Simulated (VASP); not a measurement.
# Mg2O5 (I4/mmm) in VASP: relaxation of cell and atoms with PBE

Aim: the relaxation of cell and atoms of Mg2O5 with PBE.

Everything below comes from runs of VASP 6.6.1. Logs are shortened: lines on timing, memory, paths and dates and some standing lists are left out, and cuts for length are marked.

## Step 1: The cell of the first run

The structure is tetragonal, space group I4/mmm (No. 139). The conventional cell has a = 5.193 Å, b = 5.193 Å, c = 6.243 Å, α = 90.00°, β = 90.00°, γ = 90.00°. Within 2.4 Å of Mg (site symmetry -4m2) lie 4 O at 1.84 Å. Within 2.6 Å of O (site symmetry 2/m) lie 2 Mg at 1.84 Å and 6 O at 2.41 to 2.60 Å. O (site symmetry 4/mmm) has 8 O at 2.41 Å and 8 Mg at 3.03 Å within 3.2 Å.

The cell was generated, and may not be a known phase.

## Step 2: Relaxation of cell and atoms, PBE

The input, INCAR:

```
PREC     = Accurate       # precision mode
ENCUT    = 600            # plane-wave cutoff, eV
EDIFF    = 1E-7           # SCF threshold, eV
ISMEAR   = 0              # smearing method
SIGMA    = 0.2            # smearing width, eV
LREAL    = False          # projectors in reciprocal space
LASPH    = True           # aspherical terms in the spheres
NELM     = 120            # most SCF steps
ALGO     = Normal         # electronic algorithm
ISIF     = 3              # what is computed and relaxed
LWAVE    = False          # write WAVECAR
LCHARG   = False          # write CHGCAR
GGA      = PE             # functional
IBRION   = 2              # ionic algorithm
NSW      = 36             # ionic steps
EDIFFG   = -0.08          # ionic threshold
GGA_COMPAT= False        
NELMIN   = 4
```

The input, KPOINTS:

```
Automatic mesh
0
Gamma
  4 4 4
```

The input, POSCAR:

```
Mg2O5
1.0
   -2.5965386700      2.5965386700      3.1214122500
    2.5965386700     -2.5965386700      3.1214122500
    2.5965386700      2.5965386700     -3.1214122500
Mg O
2 5
Direct
    0.7500000000      0.2500000000      0.5000000000
    0.2500000000      0.7500000000      0.5000000000
    0.5000000000      0.5000000000      0.5000000000
    0.0000000000      0.0000000000      0.5000000000
    0.5000000000      0.0000000000      0.0000000000
    0.0000000000      0.5000000000      0.0000000000
    0.5000000000      0.5000000000      0.0000000000
```

Potentials or basis: VASP PAW PBE potentials, release 64 (Mg, O).

On the command line:

```sh
$ cat potpaw_PBE.64/Mg/POTCAR potpaw_PBE.64/O/POTCAR > POTCAR
$ mpirun -np 1 vasp_std > vasp.out
```

OUTCAR:

```text
PREC = Accurate
   ENCUT = 600
   EDIFF = 1E-7
   ISMEAR = 0
   LREAL = False
   LASPH = True
   NELM = 120
   ISIF = 3
   GGA = PE
   IBRION = 2
   NSW = 36
   EDIFFG = -0.08
   NELMIN = 4

 ion  position               nearest neighbor table
   1  0.750  0.250  0.500-   3 1.84   4 1.84   6 1.84   5 1.84   2 3.12   2 3.12
   2  0.250  0.750  0.500-   3 1.84   4 1.84   5 1.84   6 1.84   1 3.12   1 3.12
   3  0.500  0.500  0.500-   1 1.84   2 1.84
   4  0.000  0.000  0.500-   1 1.84   2 1.84
   5  0.500  0.000  0.000-   1 1.84   2 1.84
   6  0.000  0.500  0.000-   2 1.84   1 1.84
   7  0.500  0.500  0.000-

  LATTYP: Found a body centered tetragonal cell.
 ALAT       =     5.1930773400
 C/A-ratio  =     1.2021435637

  Lattice vectors:

 A1 = (  -2.5965386700,   2.5965386700,   3.1214122500)
 A2 = (   2.5965386700,  -2.5965386700,   3.1214122500)
 A3 = (   2.5965386700,   2.5965386700,  -3.1214122500)

Analysis of symmetry for initial positions (statically):
=====================================================================
 Subroutine PRICEL returns:
 Original cell was already a primitive cell.

 Routine SETGRP: Setting up the symmetry group for a
 body centered tetragonal supercell.

 Subroutine GETGRP returns: Found 16 space group operations
 (whereof 16 operations were pure point group operations)
 out of a pool of 16 trial point group operations.

The static configuration has the point symmetry D_4h.

Analysis of symmetry for dynamics (positions and initial velocities):
=====================================================================
 Subroutine PRICEL returns:
 Original cell was already a primitive cell.

 Routine SETGRP: Setting up the symmetry group for a
 body centered tetragonal supercell.

 Subroutine GETGRP returns: Found 16 space group operations
 (whereof 16 operations were pure point group operations)
 out of a pool of 16 trial point group operations.

The dynamic configuration has the point symmetry D_4h.

 Subroutine INISYM returns: Found 16 space group operations
 (whereof 16 operations are pure point group operations),
 and found     1 'primitive' translations

----------------------------------------------------------------------------------------

                                     Primitive cell

  volume of cell :      84.1784

  direct lattice vectors                    reciprocal lattice vectors
    -2.596538670  2.596538670  3.121412250     0.000000000  0.192564049  0.160183904
     2.596538670 -2.596538670  3.121412250     0.192564049  0.000000000  0.160183904
     2.596538670  2.596538670 -3.121412250     0.192564049  0.192564049  0.000000000

  length of vectors
     4.819464759  4.819464759  4.819464759     0.250479133  0.250479133  0.272326690

  position of ions in fractional coordinates (direct lattice)
     0.750000000  0.250000000  0.500000000
     0.250000000  0.750000000  0.500000000
     0.500000000  0.500000000  0.500000000
     0.000000000  0.000000000  0.500000000
     0.500000000  0.000000000  0.000000000
     0.000000000  0.500000000  0.000000000
     0.500000000  0.500000000  0.000000000

  ion indices of the primitive-cell ions
   primitive index   ion index
                 1           1
                 2           2
                 3           3
                 4           4
                 5           5
                 6           6
                 7           7

----------------------------------------------------------------------------------------

 KPOINTS: Automatic mesh

Automatic generation of k-mesh.
 Grid dimensions read from file:
 generate k-points for:    4    4    4

 Generating k-lattice:

  Cartesian coordinates                     Fractional coordinates (reciprocal lattice)
     0.000000000  0.048141012  0.040045976     0.250000000  0.000000000  0.000000000
     0.048141012  0.000000000  0.040045976     0.000000000  0.250000000  0.000000000
     0.048141012  0.048141012  0.000000000     0.000000000  0.000000000  0.250000000

  Length of vectors
     0.062619783  0.062619783  0.068081672

  Shift w.r.t. Gamma in fractional coordinates (k-lattice)
     0.000000000  0.000000000  0.000000000

 Subroutine IBZKPT returns following result:
 ===========================================

 Found     13 irreducible k-points:

 Following reciprocal coordinates:
            Coordinates               Weight
  0.000000  0.000000  0.000000      1.000000
  0.250000  0.000000 -0.000000      8.000000
  0.500000  0.000000 -0.000000      4.000000
  0.250000  0.250000 -0.000000      8.000000
  0.500000  0.250000 -0.000000     16.000000
 -0.250000  0.250000  0.000000      4.000000
  0.500000  0.500000 -0.000000      2.000000
  0.250000  0.250000  0.250000      2.000000
 -0.250000  0.250000  0.250000      4.000000
  0.500000  0.500000  0.250000      4.000000
 -0.250000  0.500000  0.250000      8.000000
 -0.250000 -0.250000  0.250000      2.000000
  0.500000  0.500000  0.500000      1.000000
   k-points           NKPTS =     13   k-points in BZ     NKDIM =     13   number of bands    NBANDS=     21
   number of dos      NEDOS =    301   number of ions     NIONS =      7
   total plane-waves  NPLWV =  64000
   dimension x,y,z NGX =    40 NGY =   40 NGZ =   40
   dimension x,y,z NGXF=    80 NGYF=   80 NGZF=   80
   ions per type =               2   5
   NGX,Y,Z   is equivalent  to a cutoff of  13.80, 13.80, 13.80 a.u.
   NGXF,Y,Z  is equivalent  to a cutoff of  27.60, 27.60, 27.60 a.u.
 SYSTEM =  unknown system
   PREC   = accura    normal or accurate (medium, high low for compatibility)
   ISTART =      0    job   : 0-new  1-cont  2-samecut
   ICHARG =      2    charge: 1-file 2-atom 10-const
   ISPIN  =      1    spin polarized calculation?
   LNONCOLLINEAR =      F non collinear calculations
   LSORBIT =      F    spin-orbit coupling
   LASPH  =      T    aspherical Exc in radial PAW
   ENCUT  =  600.0 eV  44.10 Ry    6.64 a.u.   9.63  9.63  9.63*2*pi/ulx,y,z
   NELM   =    120;   NELMIN=  4; NELMDL= -5     # of ELM steps
   EDIFF  = 0.1E-06   stopping-criterion for ELM
   LREAL  =      F    real-space projection
   EDIFFG = -.8E-01   stopping-criterion for IOM
   NSW    =     36    number of steps for IOM
   IBRION =      2    ionic relax: 0-MD 1-quasi-New 2-CG
   NFREE  =      1    steps in history (QN), initial steepest desc. (CG)
   ISIF   =      3    stress and relaxation
   ISYM   =      2    0-nonsym 1-usesym 2-fastsym
   POTIM  = 0.5000    time-step for ionic-motion
   TEBEG  =    0.0;   TEEND  =   0.0 temperature during run
   PSTRESS=    0.0 pullay stress
   NELECT =      34.0000    total number of electrons
   NUPDOWN=      -1.0000    fix difference up-down
   EMIN   =  10.00;   EMAX   =-10.00  energy-range for DOS
   EFERMI =   0.00;   METHOD = LEGACY
   ISMEAR =     0;   SIGMA  =   0.20  broadening in eV -4-tet -1-fermi 0-gaus
   EFERMI_NEDOS =   21; number of points for ismear=-14 and -15
   IALGO  =     38    algorithm
   IMIX   =      4    mixing-type and parameters
     AMIX     =   0.40;   BMIX     =  1.00
     AMIX_MAG =   1.60;   BMIX_MAG =  1.00
  volume/ion in A,a.u.               =      12.03        81.15
  Fermi-wavevector in a.u.,A,eV,Ry     =   1.210136  2.286826 19.924773  1.464429
  Thomas-Fermi vector in A             =   2.345692
   LORBIT       =      0    0 simple, 1 ext, 2 COOP (PROOUT), +10 PAW based schemes
   GGA     = PE    functional components
   LHFCALC =     F    Hartree Fock is set to
   AEXX    =    0.0000 exact exchange contribution
   IVDW    =     0    specifies the selected vdW correction
   LEPSILON=     F    determine dielectric tensor
   LRPA    =     F    only Hartree local field effects (RPA)
 conjugate gradient relaxation of ions
 non-spin polarized calculation
 Gauss-broadening in eV      SIGMA  =   0.20
  energy-cutoff  :      600.00
  volume of cell :       84.18
 maximum number of plane-waves:      2829
 NGX is ok and might be reduce to    40

--------------------------------------- Ionic step        1  -------------------------------------------

 number of electron      34.0000001 magnetization

 Free energy of the ion-electron system (eV)
  ---------------------------------------------------
  ext. energy  EPLUGINS =         0.00000000
  ---------------------------------------------------
  free energy    TOTEN  =       -28.52611698 eV

  energy without entropy =      -28.39511021  energy(sigma->0) =      -28.46061360

------------------------ aborting loop because EDIFF is reached ----------------------------------------

  FORCE on cell =-STRESS in cart. coord.  units (eV):
  Direction    XX          YY          ZZ          XY          YZ          ZX
  --------------------------------------------------------------------------------------
  -------------------------------------------------------------------------------------
  Total        9.7946304      9.7946304     -0.2371118      0.0000000     -0.0000000      0.0000000
  in kB      186.4223262    186.4223262     -4.5129755      0.0000000     -0.0000000      0.0000000
  external PRESSURE =     122.7772256 kB  Pullay stress =       0.0000000 kB
[... 67 lines left out ...]
  energy  without entropy=      -28.6847630964  energy(sigma->0) =      -28.77423834

--------------------------------------- Ionic step        3  -------------------------------------------

 number of electron      34.0000011 magnetization

 Free energy of the ion-electron system (eV)
  ---------------------------------------------------
  ext. energy  EPLUGINS =         0.00000000
  ---------------------------------------------------
  free energy    TOTEN  =       -28.94205658 eV

  energy without entropy =      -28.77818216  energy(sigma->0) =      -28.86011937

 E-fermi :  -0.6944     XC(G=0):  -9.1067

 val. band max:       -0.7307181742   @ k =   0.5000   0.0000  -0.0000
 cond. band min:      -0.6552735894   @ k =   0.2500   0.0000  -0.0000
 fundamental gap:      0.0754445849
 Fermi energy:        -0.6944046113

 k-point     1 :       0.0000    0.0000    0.0000
  band No.  band energies     occupation
      1     -18.1355      2.00000
      2     -16.5170      2.00000
      3     -16.5170      2.00000
      4     -16.2547      2.00000
      5     -16.2496      2.00000
      6      -4.4388      2.00000
[... 335 lines left out ...]
  FREE ENERGIE OF THE ION-ELECTRON SYSTEM (eV)
  ---------------------------------------------------
  free  energy   TOTEN  =       -28.9420565842 eV

  energy  without entropy=      -28.7781821600  energy(sigma->0) =      -28.86011937

 reached required accuracy - stopping structural energy minimisation
```

It took 2.3 min on 1 thread of Intel Xeon (Emerald Rapids), shared host; peak memory 0.26 GiB.

What came out:

| Item | Value |
| --- | --- |
| Free energy | -28.9421 eV |
| Relaxed volume | 13.13 Å³/atom |
| Relaxed cell | a = 4.945 Å, b = 4.945 Å, c = 4.945 Å, α = 113.42°, β = 113.42°, γ = 101.83° |
| Space group after relaxing (to 0.1 Å) | I4/mmm (No. 139) |
| Energy gained by relaxing | 59.4 meV/atom |
| Ionic steps | 3 |
| Pressure after relaxing | -0.3 GPa |
| Band gap on the k mesh | zero (bands 17 and 18 overlap by 0.85 eV) |

Stress tensor (GPa, compression positive):
```
 0.05  0.00  0.00
 0.00  0.05  0.00
 0.00  0.00 -0.93
```

Step by step:
| step | energy change (eV) | largest force (eV/Å) | pressure (GPa) | volume (Å³) |
| --- | --- | --- | --- | --- |
| 1 | 0.0000 | 0.0000 | 12.28 | 84.18 |
| 2 | -0.3376 | 0.0000 | -4.48 | 95.77 |
| 3 | -0.4159 | 0.0000 | -0.28 | 91.89 |

Final structure:
```xyz
7
Lattice="-2.7144 2.7144 3.1180 2.7144 -2.7144 3.1180 2.7144 2.7144 -3.1180" Properties=species:S:1:pos:R:3 pbc="T T T"
Mg    0.0000    2.7144    1.5590
Mg    2.7144    0.0000    1.5590
O     1.3572    1.3572    1.5590
O     1.3572    1.3572   -1.5590
O    -1.3572    1.3572    1.5590
O     1.3572   -1.3572    1.5590
O     0.0000    0.0000    3.1180
```

Levels at points of the mesh, in eV from the Fermi level:
```csv
k point,band 15,band 16,band 17,band 18,band 19,band 20
"(0.00, 0.00, 0.00)",-0.39,0.12,0.65,0.73,0.81,0.81
"(0.50, 0.00, 0.00)",-0.93,-0.72,-0.04,0.11,0.61,0.74
"(0.50, 0.50, 0.00)",-1.05,-0.93,-0.29,-0.20,0.57,0.75
"(0.50, 0.50, 0.50)",-0.76,-0.33,-0.33,0.06,0.06,0.53
```

Caveat: the k points lie up to 0.38 Å⁻¹ apart in the final cell, too coarse for converged energies and pressures of a metal.

The gap in the log of VASP goes by the Fermi energy; the results here count the filled bands.